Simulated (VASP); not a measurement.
# AgI (P6_3mc) in VASP: a series of runs, part 2 of 2

VASP 6.6.1.

## 4. Relaxation of cell and atoms, PBEsol, target pressure 20 GPa, at which the enthalpy is minimised

The input, INCAR:

```
SYSTEM = AgI
ALGO = Normal
EDIFF = 1E-7
EDIFFG = -0.02
ENCUT = 500
GGA = PS
GGA_COMPAT = .FALSE.
IBRION = 2
ISIF = 3
ISMEAR = -1
LASPH = .TRUE.
LCHARG = .FALSE.
LREAL = .FALSE.
LWAVE = .FALSE.
NELM = 120
NELMIN = 4
NSW = 80
PREC = Accurate
PSTRESS = 200.0
SIGMA = 0.05
```

The input, KPOINTS:

```
k-points
0
G
  7 7 4
  0 0 0
```

The input, POSCAR:

```
AgI
1.0
    4.5900000000      0.0000000000      0.0000000000
   -2.2950000000      3.9750566034      0.0000000000
    0.0000000000      0.0000000000      7.5200000000
I Ag
2 2
Direct
    0.3333333333      0.6666666667      0.5000000000
    0.6666666667      0.3333333333      0.0000000000
    0.3333333333      0.6666666667      0.1300000000
    0.6666666667      0.3333333333      0.6300000000
```

Potentials or basis: VASP PAW PBE potentials, release 64 (I, Ag).

Command:

```
> cat potpaw_PBE.64/I/POTCAR potpaw_PBE.64/Ag/POTCAR > POTCAR
> mpirun -np 1 vasp_std > vasp.out
```

OUTCAR:

```text
SYSTEM = AgI
   EDIFF = 1E-7
   EDIFFG = -0.02
   ENCUT = 500
   GGA = PS
   IBRION = 2
   ISIF = 3
   ISMEAR = -1
   LASPH = .TRUE.
   LREAL = .FALSE.
   NELM = 120
   NELMIN = 4
   NSW = 80
   PREC = Accurate
   PSTRESS = 200.0

 ion  position               nearest neighbor table
   1  0.333  0.667  0.500-   3 2.78   4 2.82   4 2.82   4 2.82
   2  0.667  0.333  0.000-   4 2.78   3 2.82   3 2.82   3 2.82
   3  0.333  0.667  0.130-   1 2.78   2 2.82   2 2.82   2 2.82
   4  0.667  0.333  0.630-   2 2.78   1 2.82   1 2.82   1 2.82

  LATTYP: Found a hexagonal cell.
 ALAT       =     4.5900000000
 C/A-ratio  =     1.6383442266

  Lattice vectors:

 A1 = (   4.5900000000,   0.0000000000,   0.0000000000)
 A2 = (  -2.2950000000,   3.9750566034,   0.0000000000)
 A3 = (   0.0000000000,   0.0000000000,   7.5200000000)

Analysis of symmetry for initial positions (statically):
=====================================================================
 Subroutine PRICEL returns:
 Original cell was already a primitive cell.

 Routine SETGRP: Setting up the symmetry group for a
 hexagonal supercell.

 Subroutine GETGRP returns: Found 12 space group operations
 (whereof  6 operations were pure point group operations)
 out of a pool of 24 trial point group operations.

The static configuration has the point symmetry C_3v.
 The point group associated with its full space group is C_6v.

Analysis of symmetry for dynamics (positions and initial velocities):
=====================================================================
 Subroutine PRICEL returns:
 Original cell was already a primitive cell.

 Routine SETGRP: Setting up the symmetry group for a
 hexagonal supercell.

 Subroutine GETGRP returns: Found 12 space group operations
 (whereof  6 operations were pure point group operations)
 out of a pool of 24 trial point group operations.
[... 100 lines left out ...]
   LNONCOLLINEAR =      F non collinear calculations
   LSORBIT =      F    spin-orbit coupling
   LASPH  =      T    aspherical Exc in radial PAW
   ENCUT  =  500.0 eV  36.75 Ry    6.06 a.u.   8.37  8.37 13.71*2*pi/ulx,y,z
   NELM   =    120;   NELMIN=  4; NELMDL= -5     # of ELM steps
   EDIFF  = 0.1E-06   stopping-criterion for ELM
   LREAL  =      F    real-space projection
   EDIFFG = -.2E-01   stopping-criterion for IOM
   NSW    =     80    number of steps for IOM
   IBRION =      2    ionic relax: 0-MD 1-quasi-New 2-CG
   NFREE  =      1    steps in history (QN), initial steepest desc. (CG)
   ISIF   =      3    stress and relaxation
   ISYM   =      2    0-nonsym 1-usesym 2-fastsym
   POTIM  = 0.5000    time-step for ionic-motion
   TEBEG  =    0.0;   TEEND  =   0.0 temperature during run
   PSTRESS=  200.0 pullay stress
   NELECT =      36.0000    total number of electrons
   NUPDOWN=      -1.0000    fix difference up-down
   EMIN   =  10.00;   EMAX   =-10.00  energy-range for DOS
   EFERMI =   0.00;   METHOD = LEGACY
   ISMEAR =    -1;   SIGMA  =   0.05  broadening in eV -4-tet -1-fermi 0-gaus
   EFERMI_NEDOS =   21; number of points for ismear=-14 and -15
   IALGO  =     38    algorithm
   IMIX   =      4    mixing-type and parameters
     AMIX     =   0.40;   BMIX     =  1.00
     AMIX_MAG =   1.60;   BMIX_MAG =  1.00
  volume/ion in A,a.u.               =      34.30       231.48
  Fermi-wavevector in a.u.,A,eV,Ry     =   1.048056  1.980538 14.944923  1.098421
  Thomas-Fermi vector in A             =   2.182962
   LORBIT       =      0    0 simple, 1 ext, 2 COOP (PROOUT), +10 PAW based schemes
   GGA     = PS    functional components
   LHFCALC =     F    Hartree Fock is set to
   AEXX    =    0.0000 exact exchange contribution
   IVDW    =     0    specifies the selected vdW correction
   LEPSILON=     F    determine dielectric tensor
   LRPA    =     F    only Hartree local field effects (RPA)
 conjugate gradient relaxation of ions
 non-spin polarized calculation
  energy-cutoff  :      500.00
  volume of cell :      137.21
 maximum number of plane-waves:      3525
 NGX is ok and might be reduce to    36
   NGX = 17   NGY = 17   NGZ = 27

--------------------------------------- Ionic step        1  -------------------------------------------

 number of electron      36.0000011 magnetization

 Free energy of the ion-electron system (eV)
  ---------------------------------------------------
  ext. energy  EPLUGINS =         0.00000000
  ---------------------------------------------------
  free energy    TOTEN  =       -10.89942899 eV

  energy without entropy =      -10.89942887  energy(sigma->0) =      -10.89942893

 E-fermi :   3.6313     XC(G=0):  -8.6227

 val. band max:        2.9785192601   @ k =   0.0000   0.0000   0.0000
 cond. band min:       4.2189746597   @ k =   0.0000   0.0000   0.0000
 fundamental gap:      1.2404553996
 Fermi energy:         3.6313157140
[... 1927 lines left out ...]
  energy  without entropy=       -9.7749038298  energy(sigma->0) =       -9.77490386

  enthalpy is  TOTEN    =         3.3171046237 eV   P V=       13.0920085114

[... ionic steps 4 to 42 ...]

--------------------------------------- Ionic step       43  -------------------------------------------

 number of electron      35.9999989 magnetization

------------------------ aborting loop because EDIFF is reached ----------------------------------------
[... 75 lines left out ...]
--------------------------------------- Ionic step       45  -------------------------------------------

 number of electron      35.9999989 magnetization

 Free energy of the ion-electron system (eV)
  ---------------------------------------------------
  ext. energy  EPLUGINS =         0.00000000
  ---------------------------------------------------
  free energy    TOTEN  =        -8.83450544 eV

  energy without entropy =       -8.83295770  energy(sigma->0) =       -8.83373157

 E-fermi :   8.2950     XC(G=0): -10.6522

 val. band max:        8.2748387005   @ k =   0.0000   0.0000   0.0000
 cond. band min:       8.5145481882   @ k =   0.1429   0.0000   0.0000
 fundamental gap:      0.2397094877
 Fermi energy:         8.2950466060
[... 633 lines left out ...]
  energy  without entropy=       -8.8329577016  energy(sigma->0) =       -8.83373157

  enthalpy is  TOTEN    =         2.8695787167 eV   P V=       11.7040841578

 reached required accuracy - stopping structural energy minimisation
```

OSZICAR:

```text
N       E                     dE             d eps       ncg     rms          rms(c)
DAV:   1     0.204620583924E+03    0.20462E+03   -0.15368E+04  1056   0.136E+03
DAV:   2     0.177738505818E+00   -0.20444E+03   -0.19878E+03  1222   0.259E+02
DAV:   3    -0.109276230095E+02   -0.11105E+02   -0.11056E+02  1272   0.600E+01
DAV:   4    -0.111462345907E+02   -0.21861E+00   -0.21856E+00  1368   0.893E+00
[... 473 lines left out ...]
DAV:   1    -0.883449686449E+01   -0.10985E-02   -0.24768E-02  1068   0.926E-01    0.651E-02
DAV:   2    -0.883451179661E+01   -0.14932E-04   -0.29854E-04  1230   0.128E-01    0.215E-02
DAV:   3    -0.883450740302E+01    0.43936E-05   -0.56432E-06  1236   0.184E-02    0.125E-02
DAV:   4    -0.883450547733E+01    0.19257E-05   -0.38825E-06  1248   0.145E-02    0.300E-03
DAV:   5    -0.883450544113E+01    0.36199E-07   -0.25235E-07   866   0.368E-03
  45 F= 0.28695787E+01 E0= 0.28703526E+01  d E =-.594577E-03
```

It took 43 min on 1 thread of AMD EPYC 7R43 (Zen 3), shared host; peak memory 0.26 GiB.

What came out:

```
Free energy                                                : -8.8345 eV
Relaxed volume                                             : 23.44 Å³/atom
Relaxed cell                                               : a = 3.610 Å, b = 3.610 Å, c = 8.306 Å, α = 90.00°, β = 90.00°, γ = 120.00°
Space group after relaxing (to 0.1 Å)                      : P6_3mc (No. 186)
Energy change on relaxing (the run minimises the enthalpy) : +516.2 meV/atom
Ionic steps                                                : 45
Pressure after relaxing                                    : 20.1 GPa
Band gap on the k mesh                                     : zero (filled and empty bands touch)
```

Forces in eV/Å, atoms in the order of the input:
```
I    0.000  0.000  0.003
I    0.000  0.000  0.003
Ag   0.000  0.000 -0.003
Ag   0.000  0.000 -0.003
```

The path:
```
step  energy change (eV)  largest force (eV/Å)  pressure (GPa)  volume (Å³)
   1              0.0000                0.0787           -0.75       137.21
   3              1.1245                0.1459           16.14       104.88
   5              1.5231                0.1502           20.11       101.34
   7              1.4568                0.2712           19.49       101.88
   9              1.5852                0.0784           20.79       100.81
  11              1.5248                0.0593           20.19       101.27
  13              1.5411                0.1511           20.28       101.06
  15              1.5568                0.3288           20.34       100.92
  17              1.5568                0.3330           20.33       100.92
  19              1.5568                0.3530           20.31       100.90
  21              1.5577                0.4432           20.22       100.84
  23              1.5905                0.9986           19.80       100.48
  25              1.5919                1.1436           19.50       100.38
  27              1.6011                1.3858           18.90       100.14
  29              1.5626                1.1777           17.56        99.48
  31              1.6900                0.9246           16.72        97.52
  33              1.9811                0.0418           20.16        94.49
  35              1.9656                0.0291           19.95        94.60
  37              1.9159                0.1291           18.97        95.00
  39              1.9458                0.0879           19.44        94.75
  41              2.0348                0.0918           19.99        94.01
  43              2.0684                0.0911           20.17        93.74
  45              2.0649                0.0027           20.08        93.76
```

Final structure:
```cif
data_structure
_symmetry_space_group_name_H-M 'P 1'
_symmetry_Int_Tables_number 1
_cell_length_a 3.6103
_cell_length_b 3.6103
_cell_length_c 8.3060
_cell_angle_alpha 90.000
_cell_angle_beta 90.000
_cell_angle_gamma 120.000
_cell_volume 93.76
loop_
_atom_site_label
_atom_site_type_symbol
_atom_site_fract_x
_atom_site_fract_y
_atom_site_fract_z
_atom_site_occupancy
I1 I 0.33333 0.66667 0.46462 1
I2 I 0.66667 0.33333 0.96462 1
Ag1 Ag 0.33333 0.66667 0.16538 1
Ag2 Ag 0.66667 0.33333 0.66538 1
```

Levels at points of the mesh, in eV from the Fermi level:
```tsv
k point	band 14	band 15	band 16	band 17	band 18	band 19	band 20	band 21	band 22
(0.00, 0.00, 0.00)	-3.10	-0.98	-0.98	-0.34	-0.02	-0.02	4.58	4.82	6.04
(0.00, 0.00, 0.50)	-4.97	-0.51	-0.51	-0.51	-0.51	2.50	2.50	5.27	5.27
```

Caveat: the cell is relaxed towards a set pressure, so the run minimises the enthalpy, not the energy; the volume moved by over 15 % at a fixed basis, so the end points are rough; the PAW data sets were made with another functional, which shifts forces and pressure a little; spin-orbit coupling is left out, which moves the levels of the heavy elements.

## 5. The runs side by side

| cell | gap on the mesh (eV) | pressure (GPa) |
| --- | --- | --- |
| relaxed to 5 GPa | 1.23 | 4.9 |
| relaxed to 10 GPa | 0.90 | 10.0 |
| relaxed to 20 GPa | none | 20.1 |

Alike in all rows: task relaxation of cell and atoms; level PBEsol; potentials or basis VASP PAW PBE potentials, release 64 (I, Ag); no spin polarisation; k mesh 7 × 7 × 4; cutoff (eV) 500; smearing fermi-dirac 0.05 eV.

Caveats: the cell is relaxed towards a set pressure, so the run minimises the enthalpy, not the energy; the PAW data sets were made with another functional, which shifts forces and pressure a little; spin-orbit coupling is left out, which moves the levels of the heavy elements; the volume moved by over 15 % at a fixed basis, so the end points are rough (at least some runs).

Total energies depend on the potentials used, so only differences within one code and one set of settings carry meaning.
